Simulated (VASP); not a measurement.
Input of a VASP 6.6.1 run:

INCAR

```
PREC     = Accurate       # precision mode
ENCUT    = 520            # plane-wave cutoff, eV
EDIFF    = 1E-7           # SCF threshold, eV
ISMEAR   = 0              # smearing method
SIGMA    = 0.1            # smearing width, eV
LREAL    = Auto         
LASPH    = T              # aspherical terms in the spheres
NELM     = 80             # most SCF steps
ALGO     = Fast           # electronic algorithm
ISIF     = 2              # what is computed and relaxed
LWAVE    = F              # write WAVECAR
LCHARG   = F              # write CHGCAR
GGA      = PE             # functional
NBANDS   = 116            # bands
```

File KPOINTS:

```
Automatic mesh
0
Gamma
  4 4 4
```

File POSCAR:

```
Si17W9
1.0
    0.0000000000      0.0000000000     -7.8668278230
   -4.8434929727     -4.8434929727     -3.9334139115
   -4.8434929727      4.8434929727     -3.9334139115
Si W
17 9
Direct
    0.6649320139      0.3333333333      0.6838734312
    0.3488054452      0.3333333333      0.3161265688
    0.9988846965      0.0007914679      0.3325418654
    0.6649320139      0.0172067645      1.0000000000
    0.3314265619      0.0007914679      0.6674581346
    0.9988846965      0.6658751987      0.6674581346
    0.6663428311      0.6658751987      0.3325418654
    0.3488054452      0.6494599021      0.0000000000
    0.0017346527      0.6494599021      1.0000000000
    0.6677819702      0.6658751987      0.6674581346
    0.3352401048      0.6658751987      0.3325418654
    0.0017346527      0.3333333333      0.3161265688
    0.8333333333      0.3333333333      0.0000000000
    0.3178612215      0.3333333333      0.6838734312
    0.0003238356      1.0007914679      0.6674581346
    0.6677819702      1.0007914679      0.3325418654
    0.3178612215      1.0172067645      0.0000000000
    0.6552341800      0.6895316400      0.0000000000
    0.3333333333      0.6681500120      0.6651833213
   -0.0014833453      0.6681500120      0.3348166787
    0.6552341800      0.3333333333      0.3561983066
    0.3333333333      0.3333333333      0.0000000000
    0.0114324866      0.3333333333      0.6438016934
    0.6681500120      0.9985166547      0.6651833213
    0.3333333333      0.9985166547      0.3348166787
    1.0114324866      0.9771350267      1.0000000000
```

Potentials or basis: VASP PAW PBE potentials, release 64 (Si, W_sv).

Run with:

```console
$ cat potpaw_PBE.64/Si/POTCAR potpaw_PBE.64/W_sv/POTCAR > POTCAR
$ mpirun -np 1 vasp_std > vasp.out
```

Problem. What does it give for the largest force?

Solution. 0.005 eV/Å.

Problem. Estimate the band gap on the k mesh.

Solution. Zero (bands 97 and 98 overlap by 0.78 eV).

Forces on the atoms (eV/Å):
```
Si  -0.003  0.003  0.003
Si   0.003 -0.003  0.003
Si   0.000  0.003 -0.004
Si  -0.003 -0.003  0.003
Si   0.003  0.000 -0.004
Si   0.000 -0.003 -0.004
Si  -0.003  0.000 -0.004
Si   0.003  0.003  0.003
Si   0.003  0.003 -0.003
Si   0.000 -0.003  0.004
Si  -0.003  0.000  0.004
Si   0.003 -0.003 -0.003
Si   0.000  0.000  0.000
Si  -0.003  0.003 -0.003
Si   0.003  0.000  0.004
Si   0.000  0.003  0.004
Si  -0.003 -0.003 -0.003
W   -0.002 -0.002  0.000
W    0.000  0.000  0.000
W    0.000  0.000  0.000
W   -0.002  0.002  0.000
W    0.000  0.000  0.000
W    0.002 -0.002  0.000
W    0.000  0.000  0.000
W    0.000  0.000  0.000
W    0.002  0.002  0.000
```

Caveat: the cell differs from its parent crystal (atoms taken out, then relaxed in part); spin-orbit coupling is left out, which moves the levels of the heavy elements.

The PBE single point behind this (26 atoms in its input) took 55 min (wall time) on one MPI rank of virtual AMD Turin. The host was shared, so the time is rough.
